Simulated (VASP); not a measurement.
# SnSe2 in VASP: a series of runs

The runs below take SnSe2 through single point, with r2SCAN.

Program: VASP 6.6.1. These are calculated values, not measurements. Logs are shortened: lines on timing, memory, paths and dates and some standing lists are left out, and cuts for length are marked.

## Step 1: The cell of the first run

The cell holds a slab with vacuum, 3 atoms: a = 3.835 Å, b = 3.835 Å, c = 30.065 Å, α = 90.00°, β = 90.00°, γ = 120.00°.

## Step 2: Single point, r2SCAN

The input, POSCAR:

```
SnSe2
1.0
    3.8351924853      0.0000000000      0.0000000000
   -1.9175962427      3.3213741206      0.0000000000
    0.0000000000      0.0000000000     30.0650267632
Sn Se
1 2
Direct
    0.0000000000      0.0000000000      0.2993511388
    0.3333333333      0.6666666667      0.3516920290
    0.6666666667      0.3333333333      0.2470102487
```

The input, INCAR.step1:

```
SYSTEM = SnSe2
ALGO = Normal
DIPOL = 0.5 0.5 0.299
EDIFF = 1E-4
ENCUT = 520
GGA = PE
IDIPOL = 3
ISMEAR = 0
LASPH = .True.
LCHARG = .False.
LDIPOL = .True.
LREAL = .False.
LWAVE = .True.
NBANDS = 20
NELM = 100
PREC = Accurate
SIGMA = 0.01
```

The input, INCAR.step2:

```
SYSTEM = SnSe2
ALGO = Normal
DIPOL = 0.5 0.5 0.299
EDIFF = 1E-6
ENCUT = 520
IDIPOL = 3
ISIF = 2
ISMEAR = 0
ISTART = 1
LASPH = .True.
LCHARG = .False.
LDIPOL = .True.
LMIXTAU = .True.
LREAL = .False.
LWAVE = .False.
METAGGA = R2SCAN
NBANDS = 20
NELM = 100
PREC = Accurate
SIGMA = 0.01
```

The input, KPOINTS:

```
k-points
0
Gamma
  12 12 1
  0 0 0
```

Potentials or basis: VASP PAW PBE potentials, release 64 (Sn_d, Se).

On the command line:

```
$ cat potpaw_PBE.64/Sn_d/POTCAR potpaw_PBE.64/Se/POTCAR > POTCAR
$ cp INCAR.step1 INCAR
$ mpirun -np 1 vasp_std > vasp.out
$ cp INCAR.step2 INCAR
$ mpirun -np 1 vasp_std > vasp.out
```

OUTCAR:

```text
SYSTEM = SnSe2
   EDIFF = 1E-6
   ENCUT = 520
   ISIF = 2
   ISMEAR = 0
   ISTART = 1
   LASPH = .True.
   LREAL = .False.
   METAGGA = R2SCAN
   NELM = 100
   PREC = Accurate

 ion  position               nearest neighbor table
   1  0.000  0.000  0.299-   3 2.72   3 2.72   3 2.72   2 2.72   2 2.72   2 2.72
   2  0.333  0.667  0.352-   1 2.72   1 2.72   1 2.72
   3  0.667  0.333  0.247-   1 2.72   1 2.72   1 2.72

  LATTYP: Found a hexagonal cell.
 ALAT       =     3.8351924853
 C/A-ratio  =     7.8392484545

  Lattice vectors:

 A1 = (   3.8351924853,   0.0000000000,   0.0000000000)
 A2 = (  -1.9175962427,   3.3213741206,   0.0000000000)
 A3 = (   0.0000000000,   0.0000000000,  30.0650267632)

Analysis of symmetry for initial positions (statically):
=====================================================================
 Subroutine PRICEL returns:
 Original cell was already a primitive cell.

 Routine SETGRP: Setting up the symmetry group for a
 hexagonal supercell.

 Subroutine GETGRP returns: Found 12 space group operations
 (whereof  6 operations were pure point group operations)
 out of a pool of 24 trial point group operations.

The static configuration has the point symmetry C_3v.
 The point group associated with its full space group is D_3d.

Analysis of symmetry for dynamics (positions and initial velocities):
=====================================================================
 Subroutine PRICEL returns:
 Original cell was already a primitive cell.

 Routine SETGRP: Setting up the symmetry group for a
 hexagonal supercell.

 Subroutine GETGRP returns: Found 12 space group operations
 (whereof  6 operations were pure point group operations)
 out of a pool of 24 trial point group operations.

The dynamic configuration has the point symmetry C_3v.
 The point group associated with its full space group is D_3d.

 Subroutine INISYM returns: Found 12 space group operations
 (whereof  6 operations are pure point group operations),
 and found     1 'primitive' translations

----------------------------------------------------------------------------------------

                                     Primitive cell

  volume of cell :     382.9716

  direct lattice vectors                    reciprocal lattice vectors
     3.835192485  0.000000000  0.000000000     0.260743106  0.150540102  0.000000000
    -1.917596243  3.321374121  0.000000000     0.000000000  0.301080205  0.000000000
     0.000000000  0.000000000 30.065026763     0.000000000  0.000000000  0.033261238

  length of vectors
     3.835192485  3.835192485 30.065026763     0.301080205  0.301080205  0.033261238

  position of ions in fractional coordinates (direct lattice)
     0.000000000  0.000000000  0.299351139
     0.333333333  0.666666667  0.351692029
     0.666666667  0.333333333  0.247010249

  ion indices of the primitive-cell ions
   primitive index   ion index
                 1           1
                 2           2
                 3           3

----------------------------------------------------------------------------------------

 KPOINTS: k-points

Automatic generation of k-mesh.
 Grid dimensions read from file:
 generate k-points for:   12   12    1

 Generating k-lattice:

  Cartesian coordinates                     Fractional coordinates (reciprocal lattice)
     0.021728592  0.012545009  0.000000000     0.083333333  0.000000000  0.000000000
     0.000000000  0.025090017  0.000000000     0.000000000  0.083333333  0.000000000
     0.000000000  0.000000000  0.033261238     0.000000000  0.000000000  1.000000000

  Length of vectors
     0.025090017  0.025090017  0.033261238

  Shift w.r.t. Gamma in fractional coordinates (k-lattice)
     0.000000000  0.000000000  0.000000000

 Subroutine IBZKPT returns following result:
 ===========================================

 Found     19 irreducible k-points:

 Following reciprocal coordinates:
            Coordinates               Weight
  0.000000  0.000000  0.000000      1.000000
  0.083333  0.000000  0.000000      6.000000
  0.166667  0.000000  0.000000      6.000000
  0.250000 -0.000000  0.000000      6.000000
  0.333333 -0.000000  0.000000      6.000000
  0.416667 -0.000000  0.000000      6.000000
[... 11 lines left out ...]
  0.333333  0.250000  0.000000     12.000000
  0.333333  0.333333  0.000000      2.000000
   k-points           NKPTS =     19   k-points in BZ     NKDIM =     19   number of bands    NBANDS=     20
   number of dos      NEDOS =    301   number of ions     NIONS =      3
   total plane-waves  NPLWV = 201600
   dimension x,y,z NGX =    30 NGY =   30 NGZ =  224
   dimension x,y,z NGXF=    60 NGYF=   60 NGZF=  448
   ions per type =               1   2
   NGX,Y,Z   is equivalent  to a cutoff of  13.00, 13.00, 12.39 a.u.
   NGXF,Y,Z  is equivalent  to a cutoff of  26.01, 26.01, 24.77 a.u.
 SYSTEM =  SnSe2
   PREC   = accura    normal or accurate (medium, high low for compatibility)
   ISTART =      1    job   : 0-new  1-cont  2-samecut
   ICHARG =      0    charge: 1-file 2-atom 10-const
   ISPIN  =      1    spin polarized calculation?
   LNONCOLLINEAR =      F non collinear calculations
   LSORBIT =      F    spin-orbit coupling
   LASPH  =      T    aspherical Exc in radial PAW
   ENCUT  =  520.0 eV  38.22 Ry    6.18 a.u.   7.13  7.13 55.90*2*pi/ulx,y,z
   NELM   =    100;   NELMIN=  2; NELMDL=  0     # of ELM steps
   EDIFF  = 0.1E-05   stopping-criterion for ELM
   LREAL  =      F    real-space projection
   EDIFFG = 0.1E-04   stopping-criterion for IOM
   NSW    =      0    number of steps for IOM
   IBRION =     -1    ionic relax: 0-MD 1-quasi-New 2-CG
   NFREE  =      0    steps in history (QN), initial steepest desc. (CG)
   ISIF   =      2    stress and relaxation
   ISYM   =      2    0-nonsym 1-usesym 2-fastsym
   POTIM  = 0.5000    time-step for ionic-motion
   TEBEG  =    0.0;   TEEND  =   0.0 temperature during run
   PSTRESS=    0.0 pullay stress
   NELECT =      26.0000    total number of electrons
   NUPDOWN=      -1.0000    fix difference up-down
   EMIN   =  10.00;   EMAX   =-10.00  energy-range for DOS
   EFERMI =   0.00;   METHOD = LEGACY
   ISMEAR =     0;   SIGMA  =   0.01  broadening in eV -4-tet -1-fermi 0-gaus
   EFERMI_NEDOS =   21; number of points for ismear=-14 and -15
   IALGO  =     38    algorithm
   IMIX   =      4    mixing-type and parameters
     AMIX     =   0.40;   BMIX     =  1.00
     AMIX_MAG =   1.60;   BMIX_MAG =  1.00
  volume/ion in A,a.u.               =     127.66       861.47
  Fermi-wavevector in a.u.,A,eV,Ry     =   0.667847  1.262048  6.068468  0.446020
  Thomas-Fermi vector in A             =   1.742579
   LORBIT       =      0    0 simple, 1 ext, 2 COOP (PROOUT), +10 PAW based schemes
   METAGGA = R2SCAN    functional components
   LHFCALC =     F    Hartree Fock is set to
   AEXX    =    0.0000 exact exchange contribution
   IVDW    =     0    specifies the selected vdW correction
   LEPSILON=     F    determine dielectric tensor
   LRPA    =     F    only Hartree local field effects (RPA)
 non-spin polarized calculation
 Gauss-broadening in eV      SIGMA  =   0.01
  energy-cutoff  :      520.00
  volume of cell :      382.97
 maximum number of plane-waves:     10395
 NGX is ok and might be reduce to    30
   NGX = 15   NGY = 15   NGZ =111

 dipolmoment           0.000000      0.000000      0.000001 electrons x Angstroem

 number of electron      26.0000001 magnetization

 dipolmoment           0.000000      0.000000     -0.000002 electrons x Angstroem

 Free energy of the ion-electron system (eV)
  ---------------------------------------------------
  ext. energy  EPLUGINS =         0.00000000
  ---------------------------------------------------
  free energy    TOTEN  =       -54.58581820 eV

  energy without entropy =      -54.58581820  energy(sigma->0) =      -54.58581820

 E-fermi :  -4.2941     XC(G=0):  -2.2623

 val. band max:       -4.3390206322   @ k =   0.1667   0.0000   0.0000
 cond. band min:      -3.1986888117   @ k =   0.5000  -0.0000   0.0000
 fundamental gap:      1.1403318206
 Fermi energy:        -4.2941327732

 k-point     1 :       0.0000    0.0000    0.0000
  band No.  band energies     occupation
      1     -26.1016      2.00000
      2     -26.1016      2.00000
      3     -26.0455      2.00000
      4     -26.0388      2.00000
      5     -26.0388      2.00000
      6     -18.3337      2.00000
[... 12 lines left out ...]
     19       2.0299      0.00000
     20       2.2396      0.00000

 k-point     2 :       0.0833    0.0000    0.0000
  band No.  band energies     occupation
      1     -26.1050      2.00000
      2     -26.0993      2.00000
      3     -26.0437      2.00000
      4     -26.0402      2.00000
      5     -26.0383      2.00000
      6     -18.2647      2.00000
[... 12 lines left out ...]
     19       2.1093      0.00000
     20       2.3661      0.00000

 k-point     3 :       0.1667    0.0000    0.0000
  band No.  band energies     occupation
      1     -26.1149      2.00000
      2     -26.0937      2.00000
      3     -26.0451      2.00000
      4     -26.0372      2.00000
      5     -26.0364      2.00000
      6     -18.0624      2.00000
[... 12 lines left out ...]
     19       2.4322      0.00000
     20       2.7009      0.00000

 k-point     4 :       0.2500   -0.0000    0.0000
  band No.  band energies     occupation
      1     -26.1293      2.00000
      2     -26.0875      2.00000
      3     -26.0502      2.00000
      4     -26.0322      2.00000
      5     -26.0290      2.00000
      6     -17.7445      2.00000
[... 314 lines left out ...]
 k-point    18 :       0.3333    0.2500    0.0000
  band No.  band energies     occupation
      1     -26.1354      2.00000
      2     -26.1066      2.00000
      3     -26.0443      2.00000
      4     -26.0304      2.00000
      5     -26.0139      2.00000
      6     -16.5507      2.00000
[... 12 lines left out ...]
     19       4.8498      0.00000
     20       5.0603      0.00000

 k-point    19 :       0.3333    0.3333    0.0000
  band No.  band energies     occupation
      1     -26.1216      2.00000
      2     -26.1216      2.00000
      3     -26.0365      2.00000
      4     -26.0364      2.00000
      5     -26.0148      2.00000
      6     -16.3543      2.00000
[... 12 lines left out ...]
     19       5.0604      0.00000
     20       5.0606      0.00000

------------------------ aborting loop because EDIFF is reached ----------------------------------------

 vacuum level on the upper side and lower side of the slab       (xc-potential included)        -0.015        -0.015

  FORCE on cell =-STRESS in cart. coord.  units (eV):
  Direction    XX          YY          ZZ          XY          YZ          ZX
  --------------------------------------------------------------------------------------
  -------------------------------------------------------------------------------------
  Total        0.0235068      0.0235068      0.0218047     -0.0000000     -0.0000000      0.0000000
  in kB        0.0983419      0.0983419      0.0912207     -0.0000000     -0.0000000      0.0000000
  external PRESSURE =       0.0959682 kB  Pullay stress =       0.0000000 kB

 VOLUME and BASIS-vectors are now :
 -----------------------------------------------------------------------------
  energy-cutoff  :      520.00
  volume of cell :      382.97
      direct lattice vectors                 reciprocal lattice vectors
     3.835192485  0.000000000  0.000000000     0.260743106  0.150540102  0.000000000
    -1.917596243  3.321374121  0.000000000     0.000000000  0.301080205  0.000000000
     0.000000000  0.000000000 30.065026763     0.000000000  0.000000000  0.033261238

 POSITION                                       TOTAL-FORCE (eV/Angst)
 -----------------------------------------------------------------------------------
      0.00000      0.00000      9.00000         0.000000     -0.000000     -0.000000
     -0.00000      2.21425     10.57363        -0.000000      0.000000      0.012536
      1.91760      1.10712      7.42637         0.000000     -0.000000     -0.012536
 -----------------------------------------------------------------------------------
    total drift:                               -0.000000      0.000000      0.000348

  FREE ENERGIE OF THE ION-ELECTRON SYSTEM (eV)
  ---------------------------------------------------
  free  energy   TOTEN  =       -54.5858181960 eV

  energy  without entropy=      -54.5858181960  energy(sigma->0) =      -54.58581820

 vacuum level on the upper side and lower side of the slab         2.025         2.025
```

Run time: 8.7 min. Hardware: 1 thread of Intel Xeon 6975P-C (Granite Rapids), shared host; peak memory 0.59 GiB.

What came out:

```
Free energy            : -54.5858 eV
Largest force          : 0.013 eV/Å
Band gap on the k mesh : 1.14 eV (least direct gap 1.46 eV)
```

Forces in eV/Å, atoms in the order of the input:
```
Sn   0.000  0.000  0.000
Se   0.000  0.000  0.013
Se   0.000  0.000 -0.013
```

Caveat: the PAW data sets were made with another functional, which shifts forces and pressure a little; spin-orbit coupling is left out, which moves the levels of the heavy elements.

## Step 3: Single point, r2SCAN (strain +2.5%)

The input, POSCAR:

```
SnSe2
1.0
    3.9310722974      0.0000000000      0.0000000000
   -1.9655361487      3.4044084736      0.0000000000
    0.0000000000      0.0000000000     30.0650267632
Sn Se
1 2
Direct
    0.0000000000      0.0000000000      0.2993511388
    0.3333333333      0.6666666667      0.3506577652
    0.6666666667      0.3333333333      0.2480445125
```

The input, INCAR.step1:

```
SYSTEM = SnSe2
ALGO     = Normal         ! electronic algorithm
DIPOL    = 0.5 0.5 0.299
EDIFF    = 1E-4           ! SCF threshold, eV
ENCUT    = 520            ! plane-wave cutoff, eV
GGA      = PE             ! functional
IDIPOL   = 3            
ISMEAR   = 0              ! smearing method
LASPH    = .True.         ! aspherical terms in the spheres
LCHARG   = .False.        ! write CHGCAR
LDIPOL   = .True.       
LREAL    = .False.        ! projectors in reciprocal space
LWAVE    = .True.         ! write WAVECAR
NBANDS   = 20             ! bands
NELM     = 60             ! most SCF steps
PREC     = Accurate       ! precision mode
SIGMA    = 0.01           ! smearing width, eV
```

The input, INCAR.step2:

```
SYSTEM = SnSe2
ALGO     = Normal         ! electronic algorithm
DIPOL    = 0.5 0.5 0.299
EDIFF    = 1E-6           ! SCF threshold, eV
ENCUT    = 520            ! plane-wave cutoff, eV
IDIPOL   = 3            
ISIF     = 2              ! what is computed and relaxed
ISMEAR   = 0              ! smearing method
ISTART   = 1            
LASPH    = .True.         ! aspherical terms in the spheres
LCHARG   = .False.        ! write CHGCAR
LDIPOL   = .True.       
LMIXTAU  = .True.       
LREAL    = .False.        ! projectors in reciprocal space
LWAVE    = .False.        ! write WAVECAR
METAGGA  = R2SCAN         ! meta-GGA
NBANDS   = 20             ! bands
NELM     = 60             ! most SCF steps
PREC     = Accurate       ! precision mode
SIGMA    = 0.01           ! smearing width, eV
```

KPOINTS is that of step 2.

Potentials or basis: VASP PAW PBE potentials, release 64 (Sn_d, Se).

On the command line:

```
$ cat potpaw_PBE.64/Sn_d/POTCAR potpaw_PBE.64/Se/POTCAR > POTCAR
$ cp INCAR.step1 INCAR
$ mpirun -np 1 vasp_std > vasp.out
$ cp INCAR.step2 INCAR
$ mpirun -np 1 vasp_std > vasp.out
```

Wall time 8.9 min (1 thread of Intel Xeon 6975P-C (Granite Rapids), shared host); peak memory 0.6 GiB.

The run converged. Its results:

```
Free energy            : -54.5475 eV
Largest force          : 0.011 eV/Å
Band gap on the k mesh : 1.21 eV (least direct gap 1.45 eV)
```

Forces on the atoms (eV/Å):
```
Sn   0.000  0.000  0.000
Se   0.000  0.000  0.011
Se   0.000  0.000 -0.011
```

Levels at points of the mesh, in eV from the valence-band top:
| k point | band 9 | band 10 | band 11 | band 12 | band 13 | band 14 | band 15 | band 16 | band 17 | band 18 |
| --- | --- | --- | --- | --- | --- | --- | --- | --- | --- | --- |
| (0.00, 0.00, 0.00) | -0.68 | -0.54 | -0.54 | -0.13 | -0.13 | 1.80 | 3.45 | 4.94 | 4.94 | 6.51 |
| (0.50, 0.00, 0.00) | -4.11 | -2.26 | -1.95 | -0.41 | -0.24 | 1.21 | 4.67 | 6.41 | 6.42 | 6.54 |

Caveat: the cell differs from its parent crystal (strain +2.5%); the PAW data sets were made with another functional, which shifts forces and pressure a little; spin-orbit coupling is left out, which moves the levels of the heavy elements.
